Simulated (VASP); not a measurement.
# GeSO in VASP: relaxation of the atoms with PBE+D3(BJ)

Aim: the relaxation of the atoms of GeSO with PBE+D3(BJ).

All numbers are computed with VASP 6.6.1; they aren't measurements. Logs are shortened: lines on timing, memory, paths and dates and some standing lists are left out, and cuts for length are marked.

## 1. The cell of the first run

The cell holds a slab with vacuum, 3 atoms: a = 3.330 Å, b = 3.212 Å, c = 32.000 Å, α = 90.00°, β = 90.00°, γ = 121.22°.

## 2. Relaxation of the atoms, PBE+D3(BJ) (strain along x +0.050)

The input, INCAR:

```
SYSTEM = GeSO
ALGO = Normal ; DIPOL = 0.5 0.5 0.500
EDIFF = 1E-6 ; EDIFFG = -0.01
ENCUT = 520 ; GGA = PE
IBRION = 2 ; IDIPOL = 3
ISIF = 2 ; ISMEAR = 0
IVDW = 12 ; LASPH = .TRUE.
LCHARG = .FALSE. ; LDIPOL = .TRUE.
LREAL = .FALSE. ; LUSENCCL = .FALSE.
LWAVE = .FALSE. ; NELM = 100
NSW = 60 ; PREC = Accurate
SIGMA = 0.02
```

The input, KPOINTS:

```
k-points
0
G
  15 15 1
  0 0 0
```

The input, POSCAR:

```
GeSO
1.0
    3.3298470147      0.0000000000      0.0000000000
   -1.6649235073      2.7464115290      0.0000000000
    0.0000000000      0.0000000000     32.0000000000
Ge O S
1 1 1
Direct
    0.0000000000      0.0000000000      0.5052485213
    0.3333333333      0.6666666667      0.5343907614
    0.6666666667      0.3333333333      0.4603607172
```

Potentials or basis: VASP PAW PBE potentials, release 64 (Ge_d, O, S).

Command:

```bash
$ cat potpaw_PBE.64/Ge_d/POTCAR potpaw_PBE.64/O/POTCAR potpaw_PBE.64/S/POTCAR > POTCAR
$ mpirun -np 1 vasp_std > vasp.out
```

OUTCAR:

```text
SYSTEM = GeSO
   EDIFF = 1E-6
   EDIFFG = -0.01
   ENCUT = 520
   GGA = PE
   IBRION = 2
   ISIF = 2
   ISMEAR = 0
   IVDW = 12
   LASPH = .TRUE.
   LREAL = .FALSE.
   NELM = 100
   NSW = 60
   PREC = Accurate
 IVDW          = 12

 ion  position               nearest neighbor table
   1  0.000  0.000  0.505-   2 2.05   2 2.12   2 2.12   3 2.33   3 2.38   3 2.38
   2  0.333  0.667  0.534-   1 2.05   1 2.12   1 2.12
   3  0.667  0.333  0.460-   1 2.33   1 2.38   1 2.38

  Warning from LATTYP: Monoclinic adjustment (A1->A3, A2->A1, A3->A2)!
  LATTYP: Found a base centered orthorhombic cell.
 ALAT       =     3.3298470147
 B/A-ratio  =     1.6495721977
 C/A-ratio  =     9.6100511101

  Lattice vectors:

 A1 = (   1.6649235073,  -2.7464115290,   0.0000000000)
 A2 = (   1.6649235074,   2.7464115290,   0.0000000000)
 A3 = (   0.0000000000,   0.0000000000,  32.0000000000)

Analysis of symmetry for initial positions (statically):
=====================================================================
 Subroutine PRICEL returns:
 Original cell was already a primitive cell.

 Routine SETGRP: Setting up the symmetry group for a
 base centered orthorhombic supercell.

 Subroutine GETGRP returns: Found  2 space group operations
 (whereof  2 operations were pure point group operations)
 out of a pool of  8 trial point group operations.

The static configuration has the point symmetry C_1h.

Analysis of symmetry for dynamics (positions and initial velocities):
=====================================================================
 Subroutine PRICEL returns:
 Original cell was already a primitive cell.

 Routine SETGRP: Setting up the symmetry group for a
 base centered orthorhombic supercell.

 Subroutine GETGRP returns: Found  2 space group operations
 (whereof  2 operations were pure point group operations)
 out of a pool of  8 trial point group operations.

The dynamic configuration has the point symmetry C_1h.

 Subroutine INISYM returns: Found  2 space group operations
 (whereof  2 operations are pure point group operations),
 and found     1 'primitive' translations

----------------------------------------------------------------------------------------

                                     Primitive cell

  volume of cell :     292.6442

  direct lattice vectors                    reciprocal lattice vectors
     3.329847015  0.000000000  0.000000000     0.300314097  0.182055746 -0.000000000
    -1.664923507  2.746411529  0.000000000     0.000000000  0.364111492  0.000000000
     0.000000000  0.000000000 32.000000000     0.000000000 -0.000000000  0.031250000

[... 92 lines left out ...]
   ISYM   =      2    0-nonsym 1-usesym 2-fastsym
   POTIM  = 0.5000    time-step for ionic-motion
   TEBEG  =    0.0;   TEEND  =   0.0 temperature during run
   PSTRESS=    0.0 pullay stress
   NELECT =      26.0000    total number of electrons
   NUPDOWN=      -1.0000    fix difference up-down
   EMIN   =  10.00;   EMAX   =-10.00  energy-range for DOS
   EFERMI =   0.00;   METHOD = LEGACY
   ISMEAR =     0;   SIGMA  =   0.02  broadening in eV -4-tet -1-fermi 0-gaus
   EFERMI_NEDOS =   21; number of points for ismear=-14 and -15
   IALGO  =     38    algorithm
   IMIX   =      4    mixing-type and parameters
     AMIX     =   0.40;   BMIX     =  1.00
     AMIX_MAG =   1.60;   BMIX_MAG =  1.00
  volume/ion in A,a.u.               =      97.55       658.29
  Fermi-wavevector in a.u.,A,eV,Ry     =   0.730498  1.380442  7.260450  0.533628
  Thomas-Fermi vector in A             =   1.822483
   LORBIT       =      0    0 simple, 1 ext, 2 COOP (PROOUT), +10 PAW based schemes
   GGA     = PE    functional components
   LHFCALC =     F    Hartree Fock is set to
   AEXX    =    0.0000 exact exchange contribution
   IVDW    =    12    specifies the selected vdW correction
   LEPSILON=     F    determine dielectric tensor
   LRPA    =     F    only Hartree local field effects (RPA)
 conjugate gradient relaxation of ions
 non-spin polarized calculation
 Gauss-broadening in eV      SIGMA  =   0.02
  energy-cutoff  :      520.00
  volume of cell :      292.64
 maximum number of plane-waves:      7937
 NGX is ok and might be reduce to    28
   NGX = 13   NGY = 11   NGZ =119

 dipolmoment           0.000000      0.000000     -0.000006 electrons x Angstroem

--------------------------------------- Ionic step        1  -------------------------------------------

 number of electron      26.0000018 magnetization

 Free energy of the ion-electron system (eV)
  ---------------------------------------------------
  ext. energy  EPLUGINS =         0.00000000
  ---------------------------------------------------
  free energy    TOTEN  =       -15.31068041 eV

  energy without entropy =      -15.31068041  energy(sigma->0) =      -15.31068041

------------------------ aborting loop because EDIFF is reached ----------------------------------------

 Edisp (eV)   -0.49723

 E8    (eV) :    -0.2031
[... 319 lines left out ...]
--------------------------------------- Ionic step        9  -------------------------------------------

 number of electron      26.0000002 magnetization

 dipolmoment           0.000000      0.000000      0.047313 electrons x Angstroem

 Free energy of the ion-electron system (eV)
  ---------------------------------------------------
  ext. energy  EPLUGINS =         0.00000000
  ---------------------------------------------------
  free energy    TOTEN  =       -15.32977724 eV

  energy without entropy =      -15.32977724  energy(sigma->0) =      -15.32977724

 E-fermi :  -4.4622     XC(G=0):  -1.9581

 val. band max:       -4.5637197681   @ k =   0.0000   0.0000   0.0000
 cond. band min:      -3.9183115736   @ k =   0.0000   0.0000   0.0000
 fundamental gap:      0.6454081946
 Fermi energy:        -4.4621869479

 k-point     1 :       0.0000    0.0000    0.0000
  band No.  band energies     occupation
      1     -29.6246      2.00000
      2     -29.6213      2.00000
      3     -29.5909      2.00000
      4     -29.5673      2.00000
      5     -29.5566      2.00000
      6     -23.4821      2.00000
[... 457 lines left out ...]
      4     -29.5683      2.00000
      5     -29.5487      2.00000
      6     -23.2178      2.00000
[... 9 lines left out ...]
     16       1.2231      0.00000
     17       1.7423      0.00000

 [... further k-points ...]

------------------------ aborting loop because EDIFF is reached ----------------------------------------

 vacuum level on the upper side and lower side of the slab       (xc-potential included)         0.453        -0.468

 Edisp (eV)   -0.49908

 E8    (eV) :    -0.2038

  FORCE on cell =-STRESS in cart. coord.  units (eV):
  Direction    XX          YY          ZZ          XY          YZ          ZX
  --------------------------------------------------------------------------------------
  -------------------------------------------------------------------------------------
  Total      -1.97591    -1.01476    -0.04127    -0.00000    -0.01540    -0.00000
  in kB     -10.81777    -5.55562    -0.22594    -0.00000    -0.08434    -0.00000
  external pressure =       -5.53 kB  Pullay stress =        0.00 kB
[... 18 lines left out ...]
  FREE ENERGIE OF THE ION-ELECTRON SYSTEM (eV)
  ---------------------------------------------------
  free  energy   TOTEN  =       -15.8288591785 eV

  energy  without entropy=      -15.8288591785  energy(sigma->0) =      -15.82885918

 reached required accuracy - stopping structural energy minimisation

 vacuum level on the upper side and lower side of the slab         2.181         1.245
```

OSZICAR:

```text
N       E                     dE             d eps       ncg     rms          rms(c)
DAV:   1     0.223378858253E+03    0.22338E+03   -0.11521E+04  2432   0.143E+03
DAV:   2     0.185430019608E+02   -0.20484E+03   -0.19944E+03  3105   0.278E+02
[... 92 lines left out ...]
   8 F= -.15828809E+02 E0= -.15828809E+02  d E =-.155994E-02
       N       E                     dE             d eps       ncg     rms          rms(c)
DAV:   1    -0.153297473031E+02    0.51528E-05   -0.14674E-02  2544   0.977E-01    0.308E-02
DAV:   2    -0.153297764300E+02   -0.29127E-04   -0.29795E-04  3040   0.152E-01    0.813E-03
DAV:   3    -0.153297769539E+02   -0.52392E-06   -0.15080E-05  3513   0.349E-02    0.473E-03
DAV:   4    -0.153297772408E+02   -0.28692E-06   -0.12749E-06  2258   0.102E-02
   9 F= -.15828859E+02 E0= -.15828859E+02  d E =-.505977E-04
```

CONTCAR:

```text
GeSO
    1.000000000000000
     3.3298470146999999    0.0000000000000000    0.0000000000000000
    -1.6649235072999999    2.7464115290000000    0.0000000000000000
     0.0000000000000000    0.0000000000000000   32.0000000000000000
  Ge              O               S
     1     1     1
Direct
     0.0066793100209157    0.0133586200418313    0.5051163028135349
     0.3242524382189708    0.6485048765379504    0.5337614971853233
     0.6690682517601136    0.3381365034202183    0.4611221999011332

  0.00000000E+00  0.00000000E+00  0.00000000E+00
  0.00000000E+00  0.00000000E+00  0.00000000E+00
  0.00000000E+00  0.00000000E+00  0.00000000E+00
```

Run time: 15 min. Hardware: 1 × NVIDIA H100 80GB with 1 thread of AMD EPYC 7R13 (Zen 3), shared host; peak memory 1.7 GiB.

Results:

| Item | Value |
| --- | --- |
| Free energy | -15.8289 eV |
| Energy gained by relaxing | 7.0 meV/atom |
| Ionic steps | 9 |
| Largest force after relaxing | 0.009 eV/Å |
| Band gap on the k mesh | 0.65 eV |
| Dispersion energy per atom | -0.166 eV |

Forces in eV/Å, atoms in the order of the input:
```
Ge   0.000 -0.004  0.009
O    0.000 -0.004 -0.006
S    0.000  0.007 -0.003
```

Step by step:
```csv
step,energy change (eV),largest force (eV/Å),pressure (GPa)
1,0.0000,0.3899,-0.87
2,-0.0134,0.2670,-0.69
3,-0.0169,0.2410,-0.53
4,-0.0190,0.1652,-0.51
5,-0.0193,0.1265,-0.51
6,-0.0204,0.0698,-0.53
7,-0.0209,0.0260,-0.55
8,-0.0209,0.0250,-0.56
9,-0.0209,0.0094,-0.55
```

Final structure:
```cif
data_structure
_symmetry_space_group_name_H-M 'P 1'
_symmetry_Int_Tables_number 1
_cell_length_a 3.3298
_cell_length_b 3.2117
_cell_length_c 32.0000
_cell_angle_alpha 90.000
_cell_angle_beta 90.000
_cell_angle_gamma 121.225
_cell_volume 292.64
loop_
_atom_site_label
_atom_site_type_symbol
_atom_site_fract_x
_atom_site_fract_y
_atom_site_fract_z
_atom_site_occupancy
Ge1 Ge 0.00668 0.01336 0.50512 1
O1 O 0.32425 0.64850 0.53376 1
S1 S 0.66907 0.33814 0.46112 1
```

Levels at points of the mesh, in eV from the valence-band top:
```tsv
k point	band 10	band 11	band 12	band 13	band 14	band 15	band 16	band 17
(0.00, 0.00, 0.00)	-2.84	-1.76	-0.40	0.00	0.65	4.57	5.48	5.54
```

Caveat: the cell differs from its parent crystal (strain along x +0.050); semilocal functionals underestimate gaps, and a narrow one can read as zero.
